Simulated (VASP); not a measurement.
Write the native input for VASP 6.6.1 that does the following.

```yaml
Task: single point
Functional: PBE
Potentials_or_basis: VASP PAW PBE potentials, release 64 (Ti_sv)
Cutoff: 520 eV
k_mesh: 12 × 8 × 1
Occupations: fermi-dirac, width 0.1 eV
Spin: no spin polarisation
Dipole_correction: yes
Further_INCAR_settings: ALGO = Normal; EDIFF = 1e-07; NBANDS = 45
```

The structure of Ti lies in POSCAR:

```
Ti
1.0
    2.9396968144      0.0000000000      0.0000000000
    0.0000000000      4.6540909819      0.0000000000
    0.0000000000      0.0000000000     21.9403000000
Ti
6
Direct
    0.7500000000      0.7500000000      0.3646253328
    0.2500000000      0.2500000000      0.4033038094
    0.2500000000      0.7500000000      0.4806607617
    0.7500000000      0.2500000000      0.5193392383
    0.7500000000      0.7500000000      0.5966961906
    0.2500000000      0.2500000000      0.6353746672
```

These files were run (other wordings do the same):

INCAR

```
SYSTEM = Ti
ALGO = Normal
DIPOL = 0.5 0.5 0.500
EDIFF = 1E-7
ENCUT = 520
GGA = PE
IDIPOL = 3
ISIF = 2
ISMEAR = -1
LASPH = .TRUE.
LCHARG = .FALSE.
LDIPOL = .TRUE.
LREAL = .FALSE.
LWAVE = .FALSE.
NBANDS = 45
NELM = 100
PREC = Accurate
SIGMA = 0.1
```

KPOINTS

```
k-points
0
G
  12 8 1
  0 0 0
```

Potentials or basis: VASP PAW PBE potentials, release 64 (Ti_sv).

The run is started by

```bash
$ cat potpaw_PBE.64/Ti_sv/POTCAR > POTCAR
$ mpirun -np 1 vasp_std > vasp.out
```

Results of the run:

| Quantity | Value |
| --- | --- |
| Largest force | 0.357 eV/Å |
| Band gap on the k mesh | zero (bands 36 and 37 overlap by 0.33 eV) |

Run time: 28 min on 1 thread of Intel Xeon 8481C, on a shared host, peak memory 0.56 GiB.
